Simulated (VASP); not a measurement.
Set up this calculation in VASP 6.6.1, as the native input.

```
Task                      : relaxation of the atoms
Functional                : PBEsol
Potentials or basis       : VASP PAW PBE potentials, release 64 (Si, O)
Cutoff                    : 520 eV
k mesh                    : 9 × 9 × 1
Occupations               : gaussian, width 0.05 eV
Spin                      : collinear spin, ferromagnetic start
Starting moments          : [0.0, 0.0, 0.0, 0.0, 0.0, 0.0, 2.0] μB
Dipole correction         : yes
Atoms held fixed (from 0) : [0, 1, 2]
Further INCAR settings    : ALGO = Normal; EDIFF = 1e-07; IBRION = 2; EDIFFG = -0.03; NSW = 90
```

The structure of Si6O lies in POSCAR:

```
Si6O
1.0
    3.8417168278      0.0000000000      0.0000000000
   -1.9208584139      3.3270243670      0.0000000000
    0.0000000000      0.0000000000     26.0576844733
Si O
6 1
Selective dynamics
Direct
    0.3333333333      0.6666666667      0.3261993601  F F F
    0.0000000000      0.0000000000      0.3562936366  F F F
    0.0000000000      0.0000000000      0.4465764664  F F F
    0.6666666667      0.3333333333      0.4759187077  T T T
    0.6666666667      0.3333333333      0.5684832977  T T T
    0.3333333333      0.6666666667      0.5943515468  T T T
    0.0000000000      0.0000000000      0.5567426794  T T T
```

One way to write it, as run:

INCAR

```
SYSTEM = Si6O
PREC = Accurate
ENCUT = 520
EDIFF = 1E-7
ISMEAR = 0
SIGMA = 0.05
LREAL = .FALSE.
LASPH = .TRUE.
NELM = 150
ALGO = Normal
ISIF = 2
LWAVE = .FALSE.
LCHARG = .FALSE.
ISPIN = 2
MAGMOM = 0 0 0 0 0 0 2
LORBIT = 11
LDIPOL = .TRUE.
IDIPOL = 3
DIPOL = 0.5 0.5 0.475
GGA = PS
IBRION = 2
NSW = 90
EDIFFG = -0.03
KPAR = 4
```

KPOINTS

```
Automatic mesh
0
G
  9 9 1
  0 0 0
```

Potentials or basis: VASP PAW PBE potentials, release 64 (Si, O).

The run is started by

```console
$ cat potpaw_PBE.64/Si/POTCAR potpaw_PBE.64/O/POTCAR > POTCAR
$ mpirun -np 4 vasp_std > vasp.out
```

Results of the run:

| Quantity | Value |
| --- | --- |
| Energy gained by relaxing | 35.8 meV/atom |
| Ionic steps | 21 |
| Net moment | 0.76 μB per cell |
| Site moments | Si +0.20, +0.01, +0.04, -0.00, -0.01 (each value once); O +0.01 μB |
| Valence electrons inside the program's atomic spheres | Si 1.65, 1.68, 1.69, 1.70, 1.52 (each value once); O 4.84 |

Caveat: a moment this small can come from the mesh or the smearing.

It took 22 min on 4 MPI ranks on Intel(R) Xeon(R) 6975P-C (Granite Rapids), with other jobs on the host, peak memory 0.67 GiB a rank.
